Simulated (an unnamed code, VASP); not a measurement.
## HgPt in VASP and in the unnamed code

```
Hg Pt
1.0
     2.92644    0.00000    0.00000
     0.00000    2.92644    0.00000
     0.00000    0.00000    3.93975
Hg Pt
1 1
Direct
  0.00000 0.00000 0.00000
  0.50000 0.50000 0.50000
```

Change from the starting cell: strain -0.015 along x and y, +0.030 along z.

Alike in both runs: task single point; functional r2SCAN; k mesh 16 × 16 × 12; occupations gaussian, width 0.15 eV; no spin polarisation.

|  | VASP | unnamed code |
| --- | --- | --- |
| version | VASP 6.6.1 | unnamed code |
| potentials or method | VASP PAW PBE potentials, release 64 (Hg_sv_GW, Pt_sv_GW) | scalar-relativistic, plane waves, PAW |
| plane-wave cutoff (eV) | 630 | 500 |
| valence electrons in the cell | 38 | 38 |

The unnamed code gave:

| Quantity | Value |
| --- | --- |
| gap on the k mesh at the Fermi level (eV) | none |
| pressure (GPa) | 7.7 |
| traceless stress, the component that is largest in VASP (GPa) | -1.31 |

Task: Estimate VASP's values.

Result: gap on the k mesh at the Fermi level (eV): none; pressure (GPa): 7.3; traceless stress, the component that is largest in VASP (GPa): -1.34.

VASP's potentials were made for PBE, not for r2SCAN. A gap of «none» marks a metal or a gap that the smearing closes.

Spin-orbit coupling is off throughout.

Cost of the runs:

|  | VASP | unnamed code |
| --- | --- | --- |
| wall time | not given | 31 s |
| run on | 1 core | 1 thread |
| processor | Intel Xeon 6975P-C (Granite Rapids) | Arm Neoverse V1 |
| launch command | `mpirun -np 1 vasp_std > vasp.out` | `dft run input.yaml --threads 1 --pin off --max-ram 2560MiB --backend cpu --events-out ev --progress --plain --runs-dir out` |

Each time is that of a single run on a host shared with other jobs, which can slow it. A time includes anything else that the run computed. The unnamed code was a development build.
